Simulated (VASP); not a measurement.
# GeAs4 (Cmm2) in VASP: single point with PBE

Aim: the single point of GeAs4 with PBE.

Program: VASP 6.6.1. These are calculated values, not measurements. Logs are shortened: lines on timing, memory, paths and dates and some standing lists are left out, and cuts for length are marked.

**1. The cell of the first run**

The structure is orthorhombic, space group Cmm2 (No. 35). Conventional cell: a = 7.370 Å, b = 9.958 Å, c = 4.614 Å, α = 90.00°, β = 90.00°, γ = 90.00°. Ge (site symmetry mm2) has 8 As at 2.51 to 3.23 Å within 3.3 Å. As (site symmetry m) has 2 Ge at 2.51 to 3.23 Å and 3 As at 2.55 to 3.38 Å within 3.4 Å. Within 3.4 Å of As (site symmetry m) lie 2 Ge at 2.52 to 3.22 Å and 3 As at 2.55 to 3.37 Å.

The cell was generated, and may not be a known phase.

**2. Single point, PBE**

INCAR

```
ALGO = Normal ; EDIFF = 1E-6
ENCUT = 550 ; GGA = PE
GGA_COMPAT = False ; ISIF = 2
ISMEAR = 0 ; LASPH = True
LCHARG = True ; LELF = True
LREAL = False ; LVHAR = True
LWAVE = False ; NBANDS = 45
NELM = 120 ; PREC = Accurate
SIGMA = 0.1
```

KPOINTS

```
k-points
0
Gamma
  4 4 4
```

POSCAR

```
GeAs4
1.0
    3.6852445550     -4.9789067032      0.0000000000
    3.6852445550      4.9789067032      0.0000000000
    0.0000000000      0.0000000000      4.6136400097
Ge As
1 4
Direct
    0.5000000000      0.5000000000      0.1426226977
    0.2708470321      0.2708470321      0.7390938734
    0.7291529679      0.7291529679      0.7390938734
    0.3306017899      0.6693982101      0.5470453177
    0.6693982101      0.3306017899      0.5470453177
```

Potentials or basis: VASP PAW PBE potentials, release 64 (Ge_d, As_d).

Started as:

```
$ cat potpaw_PBE.64/Ge_d/POTCAR potpaw_PBE.64/As_d/POTCAR > POTCAR
$ mpirun -np 1 vasp_std > vasp.out
```

OUTCAR:

```text
EDIFF = 1E-6
   ENCUT = 550
   GGA = PE
   ISIF = 2
   ISMEAR = 0
   LASPH = True
   LREAL = False
   NELM = 120
   PREC = Accurate

 ion  position               nearest neighbor table
   1  0.500  0.500  0.143-   2 2.51   3 2.51   4 2.52   5 2.52
   2  0.271  0.271  0.739-   1 2.51   4 2.55   5 2.55
   3  0.729  0.729  0.739-   1 2.51   4 2.55   5 2.55
   4  0.331  0.669  0.547-   1 2.52   2 2.55   3 2.55
   5  0.669  0.331  0.547-   1 2.52   2 2.55   3 2.55

  LATTYP: Found a base centered orthorhombic cell.
 ALAT       =     7.3704891100
 B/A-ratio  =     1.3510383446
 C/A-ratio  =     0.6259611731

  Lattice vectors:

 A1 = (   3.6852445550,  -4.9789067032,   0.0000000000)
 A2 = (   3.6852445550,   4.9789067032,   0.0000000000)
 A3 = (   0.0000000000,   0.0000000000,   4.6136400097)

Analysis of symmetry for initial positions (statically):
=====================================================================
 Subroutine PRICEL returns:
 Original cell was already a primitive cell.

 Routine SETGRP: Setting up the symmetry group for a
 base centered orthorhombic supercell.

 Subroutine GETGRP returns: Found  4 space group operations
 (whereof  4 operations were pure point group operations)
 out of a pool of  8 trial point group operations.

The static configuration has the point symmetry C_2v.

Analysis of symmetry for dynamics (positions and initial velocities):
=====================================================================
 Subroutine PRICEL returns:
 Original cell was already a primitive cell.

 Routine SETGRP: Setting up the symmetry group for a
 base centered orthorhombic supercell.

 Subroutine GETGRP returns: Found  4 space group operations
 (whereof  4 operations were pure point group operations)
 out of a pool of  8 trial point group operations.

The dynamic configuration has the point symmetry C_2v.

 Subroutine INISYM returns: Found  4 space group operations
 (whereof  4 operations are pure point group operations),
 and found     1 'primitive' translations

----------------------------------------------------------------------------------------

                                     Primitive cell

  volume of cell :     169.3066

  direct lattice vectors                    reciprocal lattice vectors
     3.685244555 -4.978906703  0.000000000     0.135676206 -0.100423653  0.000000000
     3.685244555  4.978906703  0.000000000     0.135676206  0.100423653  0.000000000
     0.000000000  0.000000000  4.613640010     0.000000000  0.000000000  0.216748597

  length of vectors
     6.194395805  6.194395805  4.613640010     0.168798528  0.168798528  0.216748597

  position of ions in fractional coordinates (direct lattice)
     0.500000000  0.500000000  0.142622698
     0.270847032  0.270847032  0.739093873
     0.729152968  0.729152968  0.739093873
     0.330601790  0.669398210  0.547045318
     0.669398210  0.330601790  0.547045318

  ion indices of the primitive-cell ions
   primitive index   ion index
                 1           1
                 2           2
                 3           3
                 4           4
                 5           5

----------------------------------------------------------------------------------------

 KPOINTS: k-points

Automatic generation of k-mesh.
 Grid dimensions read from file:
 generate k-points for:    4    4    4

 Generating k-lattice:

  Cartesian coordinates                     Fractional coordinates (reciprocal lattice)
     0.033919052 -0.025105913  0.000000000     0.250000000  0.000000000  0.000000000
     0.033919052  0.025105913  0.000000000     0.000000000  0.250000000  0.000000000
     0.000000000  0.000000000  0.054187149     0.000000000  0.000000000  0.250000000

  Length of vectors
     0.042199632  0.042199632  0.054187149

  Shift w.r.t. Gamma in fractional coordinates (k-lattice)
     0.000000000  0.000000000  0.000000000

 Subroutine IBZKPT returns following result:
 ===========================================

 Found     21 irreducible k-points:

 Following reciprocal coordinates:
            Coordinates               Weight
  0.000000  0.000000  0.000000      1.000000
  0.250000  0.000000  0.000000      4.000000
  0.500000  0.000000  0.000000      2.000000
  0.250000  0.250000  0.000000      2.000000
  0.500000  0.250000  0.000000      4.000000
 -0.250000  0.250000  0.000000      2.000000
[... 13 lines left out ...]
 -0.250000  0.250000  0.500000      2.000000
  0.500000  0.500000  0.500000      1.000000
   k-points           NKPTS =     21   k-points in BZ     NKDIM =     21   number of bands    NBANDS=     45
   number of dos      NEDOS =    301   number of ions     NIONS =      5
   total plane-waves  NPLWV =  82944
   dimension x,y,z NGX =    48 NGY =   48 NGZ =   36
   dimension x,y,z NGXF=    96 NGYF=   96 NGZF=   72
   ions per type =               1   4
   NGX,Y,Z   is equivalent  to a cutoff of  12.88, 12.88, 12.97 a.u.
   NGXF,Y,Z  is equivalent  to a cutoff of  25.76, 25.76, 25.94 a.u.
 SYSTEM =  unknown system
   PREC   = accura    normal or accurate (medium, high low for compatibility)
   ISTART =      0    job   : 0-new  1-cont  2-samecut
   ICHARG =      2    charge: 1-file 2-atom 10-const
   ISPIN  =      1    spin polarized calculation?
   LNONCOLLINEAR =      F non collinear calculations
   LSORBIT =      F    spin-orbit coupling
   LASPH  =      T    aspherical Exc in radial PAW
   ENCUT  =  550.0 eV  40.42 Ry    6.36 a.u.  11.85 11.85  8.82*2*pi/ulx,y,z
   NELM   =    120;   NELMIN=  2; NELMDL= -5     # of ELM steps
   EDIFF  = 0.1E-05   stopping-criterion for ELM
   LREAL  =      F    real-space projection
   EDIFFG = 0.1E-04   stopping-criterion for IOM
   NSW    =      0    number of steps for IOM
   IBRION =     -1    ionic relax: 0-MD 1-quasi-New 2-CG
   NFREE  =      0    steps in history (QN), initial steepest desc. (CG)
   ISIF   =      2    stress and relaxation
   ISYM   =      2    0-nonsym 1-usesym 2-fastsym
   POTIM  = 0.5000    time-step for ionic-motion
   TEBEG  =    0.0;   TEEND  =   0.0 temperature during run
   PSTRESS=    0.0 pullay stress
   NELECT =      74.0000    total number of electrons
   NUPDOWN=      -1.0000    fix difference up-down
   EMIN   =  10.00;   EMAX   =-10.00  energy-range for DOS
   EFERMI =   0.00;   METHOD = LEGACY
   ISMEAR =     0;   SIGMA  =   0.10  broadening in eV -4-tet -1-fermi 0-gaus
   EFERMI_NEDOS =   21; number of points for ismear=-14 and -15
   IALGO  =     38    algorithm
   IMIX   =      4    mixing-type and parameters
     AMIX     =   0.40;   BMIX     =  1.00
     AMIX_MAG =   1.60;   BMIX_MAG =  1.00
  volume/ion in A,a.u.               =      33.86       228.51
  Fermi-wavevector in a.u.,A,eV,Ry     =   1.242398  2.347792 21.001310  1.543553
  Thomas-Fermi vector in A             =   2.376754
   LORBIT       =      0    0 simple, 1 ext, 2 COOP (PROOUT), +10 PAW based schemes
   GGA     = PE    functional components
   LHFCALC =     F    Hartree Fock is set to
   AEXX    =    0.0000 exact exchange contribution
   IVDW    =     0    specifies the selected vdW correction
   LEPSILON=     F    determine dielectric tensor
   LRPA    =     F    only Hartree local field effects (RPA)
 non-spin polarized calculation
 Gauss-broadening in eV      SIGMA  =   0.10
  energy-cutoff  :      550.00
  volume of cell :      169.31
 maximum number of plane-waves:      4986
   NGX = 23   NGY = 23   NGZ = 17

 number of electron      74.0000025 magnetization

 Free energy of the ion-electron system (eV)
  ---------------------------------------------------
  ext. energy  EPLUGINS =         0.00000000
  ---------------------------------------------------
  free energy    TOTEN  =       -22.22161882 eV

  energy without entropy =      -22.22161820  energy(sigma->0) =      -22.22161851

 E-fermi :   0.7084     XC(G=0):  -7.9142

 val. band max:        0.4212977605   @ k =   0.5000   0.5000   0.5000
 cond. band min:       0.9908976166   @ k =   0.0000   0.0000   0.5000
 fundamental gap:      0.5695998561
 Fermi energy:         0.7084480474

 k-point     1 :       0.0000    0.0000    0.0000
  band No.  band energies     occupation
      1     -34.9094      2.00000
      2     -34.8837      2.00000
      3     -34.8774      2.00000
      4     -34.8725      2.00000
      5     -34.8512      2.00000
      6     -34.8485      2.00000
[... 37 lines left out ...]
     44       4.3644      0.00000
     45       5.9608      0.00000

 k-point     2 :       0.2500    0.0000    0.0000
  band No.  band energies     occupation
      1     -34.9094      2.00000
      2     -34.8838      2.00000
      3     -34.8774      2.00000
      4     -34.8724      2.00000
      5     -34.8513      2.00000
      6     -34.8484      2.00000
[... 37 lines left out ...]
     44       4.2034      0.00000
     45       6.5069      0.00000

 k-point     3 :       0.5000    0.0000    0.0000
  band No.  band energies     occupation
      1     -34.9094      2.00000
      2     -34.8838      2.00000
      3     -34.8774      2.00000
      4     -34.8724      2.00000
      5     -34.8515      2.00000
      6     -34.8483      2.00000
[... 37 lines left out ...]
     44       4.0463      0.00000
     45       6.6989      0.00000

 k-point     4 :       0.2500    0.2500    0.0000
  band No.  band energies     occupation
      1     -34.9094      2.00000
      2     -34.8838      2.00000
      3     -34.8774      2.00000
      4     -34.8724      2.00000
      5     -34.8515      2.00000
      6     -34.8483      2.00000
[... 757 lines left out ...]
     44       5.4470      0.00000
     45       5.7865      0.00000

 k-point    20 :      -0.2500    0.2500    0.5000
  band No.  band energies     occupation
      1     -34.9093      2.00000
      2     -34.8838      2.00000
      3     -34.8773      2.00000
      4     -34.8724      2.00000
      5     -34.8514      2.00000
      6     -34.8482      2.00000
[... 37 lines left out ...]
     44       5.6532      0.00000
     45       6.0253      0.00000

 k-point    21 :       0.5000    0.5000    0.5000
  band No.  band energies     occupation
      1     -34.9093      2.00000
      2     -34.8839      2.00000
      3     -34.8774      2.00000
      4     -34.8723      2.00000
      5     -34.8515      2.00000
      6     -34.8480      2.00000
[... 37 lines left out ...]
     44       5.3181      0.00000
     45       5.9858      0.00000

------------------------ aborting loop because EDIFF is reached ----------------------------------------

  FORCE on cell =-STRESS in cart. coord.  units (eV):
  Direction    XX          YY          ZZ          XY          YZ          ZX
  --------------------------------------------------------------------------------------
  -------------------------------------------------------------------------------------
  Total        0.0483998      0.0405376      0.0759405      0.0000000      0.0000000      0.0000000
  in kB        0.4580154      0.3836142      0.7186378      0.0000000      0.0000000      0.0000000
  external PRESSURE =       0.5200891 kB  Pullay stress =       0.0000000 kB

 VOLUME and BASIS-vectors are now :
 -----------------------------------------------------------------------------
  energy-cutoff  :      550.00
  volume of cell :      169.31
      direct lattice vectors                 reciprocal lattice vectors
     3.685244555 -4.978906703  0.000000000     0.135676206 -0.100423653  0.000000000
     3.685244555  4.978906703  0.000000000     0.135676206  0.100423653  0.000000000
     0.000000000  0.000000000  4.613640010     0.000000000  0.000000000  0.216748597

 POSITION                                       TOTAL-FORCE (eV/Angst)
 -----------------------------------------------------------------------------------
      3.68524      0.00000      0.65801         0.000000      0.000000     -0.005317
      1.99628      0.00000      3.40991        -0.017686      0.000000      0.021637
      5.37421      0.00000      3.40991         0.017686      0.000000      0.021637
      3.68524      1.68684      2.52387         0.000000      0.014519     -0.018979
      3.68524     -1.68684      2.52387         0.000000     -0.014519     -0.018979
 -----------------------------------------------------------------------------------
    total drift:                                0.000000      0.000000     -0.001879

  FREE ENERGIE OF THE ION-ELECTRON SYSTEM (eV)
  ---------------------------------------------------
  free  energy   TOTEN  =       -22.2216188172 eV

  energy  without entropy=      -22.2216182010  energy(sigma->0) =      -22.22161851
```

Run time: 3.9 min. Hardware: 1 thread of Intel Xeon Platinum 8259CL at 2.50GHz (Skylake/Cascade Lake), shared host; peak memory 0.35 GiB.

Results:

- Free energy: -22.2216 eV
- Pressure: 0.1 GPa
- Largest force: 0.028 eV/Å
- Band gap on the k mesh: 0.57 eV (least direct gap 0.67 eV)

Forces on the atoms (eV/Å):
```
Ge   0.000  0.000 -0.005
As  -0.018  0.000  0.022
As   0.018  0.000  0.022
As   0.000  0.015 -0.019
As   0.000 -0.015 -0.019
```

Caveat: this functional lacks dispersion, which binds layers or chains, so the pressure and a relaxed spacing across them are unreliable. A k mesh can miss the band edges.
